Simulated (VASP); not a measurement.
A run of VASP 6.6.1 is set up as follows.

Contents of INCAR:

```
SYSTEM = Pt
PREC = Accurate
ENCUT = 500
EDIFF = 1E-6
ISMEAR = 0
SIGMA = 0.1
LREAL = .False.
LASPH = .True.
NELM = 120
ALGO = Normal
ISIF = 2
LWAVE = .False.
LCHARG = .True.
GGA = PS
LELF = .True.
LVHAR = .True.
NBANDS = 11
GGA_COMPAT = .False.
```

File KPOINTS:

```
Automatic mesh
0
Gamma
  28 28 28
  0 0 0
```

POSCAR

```
Pt
1.0
   -1.5603896167      1.5603896167      1.5603896167
    1.5603896167     -1.5603896167      1.5603896167
    1.5603896167      1.5603896167     -1.5603896167
Pt
1
Direct
    0.0000000000      0.0000000000      0.0000000000
```

Potentials or basis: VASP PAW PBE potentials, release 64 (Pt).

Run with:

```bash
$ cat potpaw_PBE.64/Pt/POTCAR > POTCAR
$ mpirun -np 1 vasp_std > vasp.out
```

(1) Predict the pressure.

(2) Predict the band gap on the k mesh.

Results:

(1) -0.3 GPa.

(2) zero (bands 5 and 6 overlap by 2.32 eV).

Caveat: the PAW data sets were made with another functional, which shifts forces and pressure a little; spin-orbit coupling is left out, which moves the levels of the heavy elements.

The PBEsol single point behind this took 1.8 min of wall time on one MPI rank of Intel Xeon 8481C. The host was shared, so the time is rough.
